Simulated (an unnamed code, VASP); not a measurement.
# Two plane-wave programs on Mo

INCAR

```
  PREC = Accurate
  ENCUT = 520
  EDIFF = 1E-6
  ISMEAR = -1
  SIGMA = 0.1
  LREAL = False
  LASPH = True
  NELM = 60
  ALGO = Normal
  ISIF = 2
  LWAVE = False
  LCHARG = False
  GGA = B5
  ALDAX = 1.0
  AGGAX = 1.0
  AGGAC = 1.0
  ALDAC = 0.0
  NBANDS = 36
```

Contents of KPOINTS:

```
regular mesh
0
Gamma
  14 14 4
```

Contents of POSCAR:

```
Mo
1.0
    2.8047919978      0.0000000000      0.0000000000
   -1.4023959989      2.4290211224      0.0000000000
    0.0000000000      0.0000000000      9.8251707068
Mo
4
Direct
    0.0000000000      0.0000000000      1.0000000000
    1.0000000000      0.0000000000      0.5000000000
    0.3333333333      0.6666666667      0.2500000000
    0.6666666667      0.3333333333      0.7500000000
```

Input for the unnamed code:

```yaml
crystal:
  lattice:
    - [2.8047919978, 0.0, 0.0]
    - [-1.4023959989, 2.4290211224, 0.0]
    - [0.0, 0.0, 9.8251707068]
  atoms:
    - { symbol: Mo, position: [0.0, 0.0, 1.0] }
    - { symbol: Mo, position: [1.0, 0.0, 0.5] }
    - { symbol: Mo, position: [0.3333333333, 0.6666666667, 0.25] }
    - { symbol: Mo, position: [0.6666666667, 0.3333333333, 0.75] }
hamiltonian:
  xc: blyp
  pseudopotentials:
    kind: paw
    paw:
      Mo: "pseudopotentials/Mo.paw"
basis:
  ecutwfc: 420
  fft_grid_basis: typed
kpoints:
  mp_grid: { grid: [14, 14, 4], shift: [0, 0, 0] }
magnetization:
  spin_polarized: false
scf:
  occupations: { method: fermi_dirac, width: 0.1 }
  lower_state_search: "off"
output:
  stress: true
  write_density: true
  write_potential: true
  elf: true
  volumetric_format: npy
```

Alike in both runs: task single point; functional BLYP; k mesh 14 × 14 × 4; occupations fermi-dirac, width 0.1 eV; no spin polarisation.

|  | VASP | unnamed code |
| --- | --- | --- |
| version | VASP 6.6.1 | unnamed code |
| potentials or method | VASP PAW PBE potentials, release 64 (Mo_sv) | plane waves (420 eV) with PAW, scalar-relativistic |
| plane-wave cutoff (eV) | 520 | 420 |
| valence electrons in the cell | 56 | 56 |

The unnamed code gave:

```
pressure (GPa)                                                : 0.1
traceless stress, the component that is largest in VASP (GPa) : -0.17
```

Which values does VASP return?

Pressure (GPa): 0.8; traceless stress, the component that is largest in VASP (GPa): -0.32.

VASP's potentials were made for PBE, not for BLYP.

Time and hardware:

|  | unnamed code | VASP |
| --- | --- | --- |
| wall time | 6.3 s | not given |
| run on | 2 threads | 1 core |
| processor | Arm Neoverse V1 | Intel Xeon Platinum 8488C (Sapphire Rapids) |
| launch command | `dft run input.yaml --threads 2 --pin off --max-ram 5120MiB --backend cpu --events-out ev --progress --plain --runs-dir out` | `mpirun -np 1 vasp_std > vasp.out` |

Each run was timed once on a host shared with other jobs, which can slow it. A run may also have computed things that aren't shown. The unnamed code was a development build. These times show the scale of the cost.
